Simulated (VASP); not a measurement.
# InAs in VASP: settings compared

Aim: see how the results for InAs move with the level of theory and the settings. Levels: r2SCAN, PBEsol. Tasks: single point.

Everything below comes from runs of VASP 6.6.1. Logs are shortened: lines on timing, memory, paths and dates and some standing lists are left out, and cuts for length are marked.

### Step 1. The cell of the first run

The cell holds layers of an interface, 6 atoms: a = 4.304 Å, b = 4.304 Å, c = 10.544 Å, α = 90.00°, β = 90.00°, γ = 120.00°.

### Step 2. Single point, r2SCAN

Contents of POSCAR:

```
InAs
1.0
    3.0436690000     -3.0436690000      0.0000000000
    0.0000000000      3.0436690000     -3.0436690000
    6.0873370000      6.0873370000      6.0873370000
In As
3 3
Direct
    0.0000000000      0.0000000000      0.0000000000
    0.3333330000      0.6666670000      0.3333330000
    0.6666670000      0.3333330000      0.6666670000
    0.0000000000      0.0000000000      0.2500000000
    0.3333330000      0.6666670000      0.5833330000
    0.6666670000      0.3333330000      0.9166670000
```

Contents of INCAR.step1:

```
SYSTEM = InAs
PREC = Accurate
ENCUT = 440
ISMEAR = -1
SIGMA = 0.05
LREAL = .FALSE.
LASPH = .TRUE.
NELM = 120
NBANDS = 36
GGA = PE
ALGO = Normal
EDIFF = 1E-5
LWAVE = .TRUE.
LCHARG = .FALSE.
GGA_COMPAT = .FALSE.
```

Contents of INCAR.step2:

```
SYSTEM = InAs
PREC = Accurate
ENCUT = 440
EDIFF = 1E-6
ISMEAR = -1
SIGMA = 0.05
LREAL = .FALSE.
LASPH = .TRUE.
NELM = 120
ALGO = Normal
ISIF = 2
LWAVE = .FALSE.
LCHARG = .FALSE.
METAGGA = R2SCAN
LMIXTAU = .TRUE.
NBANDS = 36
ISTART = 1
GGA_COMPAT = .FALSE.
```

Contents of KPOINTS:

```
Automatic mesh
0
G
  4 4 2
  0 0 0
```

Potentials or basis: VASP PAW PBE potentials, release 64 (In_d, As).

Command:

```sh
$ cat potpaw_PBE.64/In_d/POTCAR potpaw_PBE.64/As/POTCAR > POTCAR
$ cp INCAR.step1 INCAR
$ mpirun -np 1 vasp_std > vasp.out
$ cp INCAR.step2 INCAR
$ mpirun -np 1 vasp_std > vasp.out
```

OUTCAR:

```text
SYSTEM = InAs
   PREC = Accurate
   ENCUT = 440
   EDIFF = 1E-6
   ISMEAR = -1
   LREAL = .FALSE.
   LASPH = .TRUE.
   NELM = 120
   ISIF = 2
   METAGGA = R2SCAN
   ISTART = 1

 ion  position               nearest neighbor table
   1  0.000  0.000  0.000-   6 2.64   4 2.64   6 2.64   6 2.64
   2  0.333  0.667  0.333-   4 2.64   5 2.64   4 2.64   4 2.64
   3  0.667  0.333  0.667-   6 2.64   5 2.64   5 2.64   5 2.64
   4  0.000  0.000  0.250-   2 2.64   1 2.64   2 2.64   2 2.64
   5  0.333  0.667  0.583-   2 2.64   3 2.64   3 2.64   3 2.64
   6  0.667  0.333  0.917-   1 2.64   3 2.64   1 2.64   1 2.64

  LATTYP: Found a hexagonal cell.
 ALAT       =     4.3043979792
 C/A-ratio  =     2.4494893404

  Lattice vectors:

 A1 = (   3.0436690000,  -3.0436690000,   0.0000000000)
 A2 = (   0.0000000000,   3.0436690000,  -3.0436690000)
 A3 = (   6.0873370000,   6.0873370000,   6.0873370000)

Analysis of symmetry for initial positions (statically):
=====================================================================
 Subroutine PRICEL returns following result:

  LATTYP: Found a face centered cubic cell.
 ALAT       =     6.0873312460

  Lattice vectors:

 A1 = (   3.0436656230,  -0.0000003333,   3.0436656230)
 A2 = (   3.0436656230,   3.0436686667,  -0.0000033770)
 A3 = (   0.0000057540,   3.0436686667,   3.0436747540)

   3 primitive cells build up your supercell.

 Routine SETGRP: Setting up the symmetry group for a
 hexagonal supercell.

 Subroutine GETGRP returns: Found  6 space group operations
 (whereof  6 operations were pure point group operations)
 out of a pool of 24 trial point group operations.

The static configuration has the point symmetry C_3v.

Analysis of symmetry for dynamics (positions and initial velocities):
=====================================================================
 Subroutine PRICEL returns following result:

  LATTYP: Found a face centered cubic cell.
 ALAT       =     6.0873312460

  Lattice vectors:

 A1 = (   3.0436656230,  -0.0000003333,   3.0436656230)
 A2 = (   3.0436656230,   3.0436686667,  -0.0000033770)
 A3 = (   0.0000057540,   3.0436686667,   3.0436747540)

   3 primitive cells build up your supercell.

 Routine SETGRP: Setting up the symmetry group for a
 hexagonal supercell.

 Subroutine GETGRP returns: Found  6 space group operations
 (whereof  6 operations were pure point group operations)
 out of a pool of 24 trial point group operations.

The dynamic configuration has the point symmetry C_3v.

 Subroutine INISYM returns: Found  6 space group operations
 (whereof  6 operations are pure point group operations),
 and found     3 'primitive' translations

----------------------------------------------------------------------------------------

                                     Primitive cell

  volume of cell :      56.3926

  direct lattice vectors                    reciprocal lattice vectors
     3.043665623 -0.000000333  3.043665623     0.164276085 -0.164275738  0.164275099
     3.043665623  3.043668667 -0.000003377     0.164275428  0.164275428 -0.164275410
     0.000005754  3.043668667  3.043674754    -0.164275410  0.164275428  0.164275428

  length of vectors
     4.304393203  4.304395356  4.304401812     0.284533757  0.284533377  0.284533377

  position of ions in fractional coordinates (direct lattice)
     0.000000000  0.000000000  0.000000000
     0.250000000  0.250000000  0.250000000

  ion indices of the primitive-cell ions
   primitive index   ion index
                 1           1
                 2           4

----------------------------------------------------------------------------------------

 KPOINTS: Automatic mesh

Automatic generation of k-mesh.
 Grid dimensions read from file:
 generate k-points for:    4    4    2

 Generating k-lattice:

  Cartesian coordinates                     Fractional coordinates (reciprocal lattice)
     0.054758473 -0.027379236 -0.027379236     0.250000000  0.000000000  0.000000000
     0.027379236  0.027379236 -0.054758473     0.000000000  0.250000000  0.000000000
     0.027379241  0.027379241  0.027379241     0.000000000  0.000000000  0.500000000

  Length of vectors
     0.067065159  0.067065159  0.047422236

  Shift w.r.t. Gamma in fractional coordinates (k-lattice)
     0.000000000  0.000000000  0.000000000

 Subroutine IBZKPT returns following result:
 ===========================================

 Found      8 irreducible k-points:

 Following reciprocal coordinates:
            Coordinates               Weight
  0.000000  0.000000  0.000000      1.000000
  0.250000  0.000000  0.000000      6.000000
  0.500000  0.000000  0.000000      3.000000
  0.250000  0.250000  0.000000      6.000000
  0.000000  0.000000  0.500000      1.000000
  0.250000  0.000000  0.500000      6.000000
  0.500000  0.000000  0.500000      3.000000
  0.250000  0.250000  0.500000      6.000000
   k-points           NKPTS =      8   k-points in BZ     NKDIM =      8   number of bands    NBANDS=     36
   number of dos      NEDOS =    301   number of ions     NIONS =      6
   total plane-waves  NPLWV =  64800
   dimension x,y,z NGX =    30 NGY =   30 NGZ =   72
   dimension x,y,z NGXF=    60 NGYF=   60 NGZF=  144
   ions per type =               3   3
   NGX,Y,Z   is equivalent  to a cutoff of  11.59, 11.59, 11.35 a.u.
   NGXF,Y,Z  is equivalent  to a cutoff of  23.17, 23.17, 22.71 a.u.
 SYSTEM =  InAs
   PREC   = accura    normal or accurate (medium, high low for compatibility)
   ISTART =      1    job   : 0-new  1-cont  2-samecut
   ICHARG =      0    charge: 1-file 2-atom 10-const
   ISPIN  =      1    spin polarized calculation?
   LNONCOLLINEAR =      F non collinear calculations
   LSORBIT =      F    spin-orbit coupling
   LASPH  =      T    aspherical Exc in radial PAW
   ENCUT  =  440.0 eV  32.34 Ry    5.69 a.u.   7.36  7.36 18.03*2*pi/ulx,y,z
   NELM   =    120;   NELMIN=  2; NELMDL=  0     # of ELM steps
   EDIFF  = 0.1E-05   stopping-criterion for ELM
   LREAL  =      F    real-space projection
   EDIFFG = 0.1E-04   stopping-criterion for IOM
   NSW    =      0    number of steps for IOM
   IBRION =     -1    ionic relax: 0-MD 1-quasi-New 2-CG
   NFREE  =      0    steps in history (QN), initial steepest desc. (CG)
   ISIF   =      2    stress and relaxation
   ISYM   =      2    0-nonsym 1-usesym 2-fastsym
   POTIM  = 0.5000    time-step for ionic-motion
   TEBEG  =    0.0;   TEEND  =   0.0 temperature during run
   PSTRESS=    0.0 pullay stress
   NELECT =      54.0000    total number of electrons
   NUPDOWN=      -1.0000    fix difference up-down
   EMIN   =  10.00;   EMAX   =-10.00  energy-range for DOS
   EFERMI =   0.00;   METHOD = LEGACY
   ISMEAR =    -1;   SIGMA  =   0.05  broadening in eV -4-tet -1-fermi 0-gaus
   EFERMI_NEDOS =   21; number of points for ismear=-14 and -15
   IALGO  =     38    algorithm
   IMIX   =      4    mixing-type and parameters
     AMIX     =   0.40;   BMIX     =  1.00
     AMIX_MAG =   1.60;   BMIX_MAG =  1.00
  volume/ion in A,a.u.               =      28.20       190.28
  Fermi-wavevector in a.u.,A,eV,Ry     =   1.118815  2.114254 17.031051  1.251747
  Thomas-Fermi vector in A             =   2.255449
   LORBIT       =      0    0 simple, 1 ext, 2 COOP (PROOUT), +10 PAW based schemes
   METAGGA = R2SCAN    functional components
   LHFCALC =     F    Hartree Fock is set to
   AEXX    =    0.0000 exact exchange contribution
   IVDW    =     0    specifies the selected vdW correction
   LEPSILON=     F    determine dielectric tensor
   LRPA    =     F    only Hartree local field effects (RPA)
 non-spin polarized calculation
  energy-cutoff  :      440.00
  volume of cell :      169.18
 maximum number of plane-waves:      3595
 NGX is ok and might be reduce to    30
   NGX = 15   NGY = 15   NGZ = 37

 number of electron      53.9999987 magnetization

 Free energy of the ion-electron system (eV)
  ---------------------------------------------------
  ext. energy  EPLUGINS =         0.00000000
  ---------------------------------------------------
  free energy    TOTEN  =      -113.98749445 eV

  energy without entropy =     -113.98209808  energy(sigma->0) =     -113.98479626

 E-fermi :   4.1923     XC(G=0):  -9.5586

 val. band max:        4.0906477409   @ k =   0.0000   0.0000   0.0000
 cond. band min:       4.2240566589   @ k =   0.0000   0.0000   0.0000
 fundamental gap:      0.1334089179
 Fermi energy:         4.1923476769

 k-point     1 :       0.0000    0.0000    0.0000
  band No.  band energies     occupation
      1     -10.8412      2.00000
      2     -10.8411      2.00000
      3     -10.7458      2.00000
      4     -10.7414      2.00000
      5     -10.7414      2.00000
      6     -10.7142      2.00000
[... 28 lines left out ...]
     35       9.1566      0.00000
     36       9.1567      0.00000

 k-point     2 :       0.2500    0.0000    0.0000
  band No.  band energies     occupation
      1     -10.8838      2.00000
      2     -10.8658      2.00000
      3     -10.8053      2.00000
      4     -10.7270      2.00000
      5     -10.7202      2.00000
      6     -10.7028      2.00000
[... 28 lines left out ...]
     35       9.5691      0.00000
     36       9.7997      0.00000

 k-point     3 :       0.5000    0.0000    0.0000
  band No.  band energies     occupation
      1     -10.9268      2.00000
      2     -10.8761      2.00000
      3     -10.8760      2.00000
      4     -10.7044      2.00000
      5     -10.7043      2.00000
      6     -10.6959      2.00000
[... 28 lines left out ...]
     35      10.0601      0.00000
     36      10.9259      0.00000
[... 118 lines left out ...]
 k-point     7 :       0.5000    0.0000    0.5000
  band No.  band energies     occupation
      1     -10.9079      2.00000
      2     -10.9078      2.00000
      3     -10.8658      2.00000
      4     -10.7117      2.00000
      5     -10.7094      2.00000
      6     -10.6790      2.00000
[... 28 lines left out ...]
     35      11.3373      0.00000
     36      11.4548      0.00000

 k-point     8 :       0.2500    0.2500    0.5000
  band No.  band energies     occupation
      1     -10.9042      2.00000
      2     -10.8793      2.00000
      3     -10.8792      2.00000
      4     -10.6990      2.00000
      5     -10.6989      2.00000
      6     -10.6914      2.00000
[... 28 lines left out ...]
     35       9.7779      0.00000
     36       9.7780      0.00000

------------------------ aborting loop because EDIFF is reached ----------------------------------------

  FORCE on cell =-STRESS in cart. coord.  units (eV):
  Direction    XX          YY          ZZ          XY          YZ          ZX
  --------------------------------------------------------------------------------------
  -------------------------------------------------------------------------------------
  Total        0.8431533      0.8431533      0.8431533     -0.2416312     -0.2416312     -0.2416312
  in kB        7.9849771      7.9849771      7.9849771     -2.2883381     -2.2883381     -2.2883381
  external PRESSURE =       7.9849771 kB  Pullay stress =       0.0000000 kB

 VOLUME and BASIS-vectors are now :
 -----------------------------------------------------------------------------
  energy-cutoff  :      440.00
  volume of cell :      169.18
      direct lattice vectors                 reciprocal lattice vectors
     3.043669000 -3.043669000  0.000000000     0.219033892 -0.109516946 -0.109516946
     0.000000000  3.043669000 -3.043669000     0.109516946  0.109516946 -0.219033892
     6.087337000  6.087337000  6.087337000     0.054758482  0.054758482  0.054758482

 POSITION                                       TOTAL-FORCE (eV/Angst)
 -----------------------------------------------------------------------------------
      0.00000      0.00000      0.00000         0.007555      0.007555      0.007555
      3.04367      3.04367     -0.00000         0.007555      0.007555      0.007555
      6.08734      3.04367      3.04367         0.007555      0.007555      0.007555
      1.52183      1.52183      1.52183        -0.007555     -0.007555     -0.007555
      4.56550      4.56550      1.52183        -0.007555     -0.007555     -0.007555
      7.60917      4.56550      4.56551        -0.007555     -0.007555     -0.007555
 -----------------------------------------------------------------------------------
    total drift:                               -0.002618     -0.002619     -0.002619

  FREE ENERGIE OF THE ION-ELECTRON SYSTEM (eV)
  ---------------------------------------------------
  free  energy   TOTEN  =      -113.9874944497 eV

  energy  without entropy=     -113.9820980800  energy(sigma->0) =     -113.98479626
```

Run time: 4.1 min. Hardware: 1 thread of Intel Xeon 6975P-C, shared host; peak memory 0.27 GiB.

Results:

* Free energy: -113.9875 eV
* Pressure: 0.8 GPa
* Largest force: 0.013 eV/Å
* Band gap on the k mesh: 0.13 eV

Forces on the atoms (eV/Å):
```
In   0.008  0.008  0.008
In   0.008  0.008  0.008
In   0.008  0.008  0.008
As  -0.008 -0.008 -0.008
As  -0.008 -0.008 -0.008
As  -0.008 -0.008 -0.008
```

Caveat: the k points lie up to 0.42 Å⁻¹ apart; the PAW data sets were made with another functional, which shifts forces and pressure a little; spin-orbit coupling is left out, which moves the levels of the heavy elements.

[end of part 1 of 2]
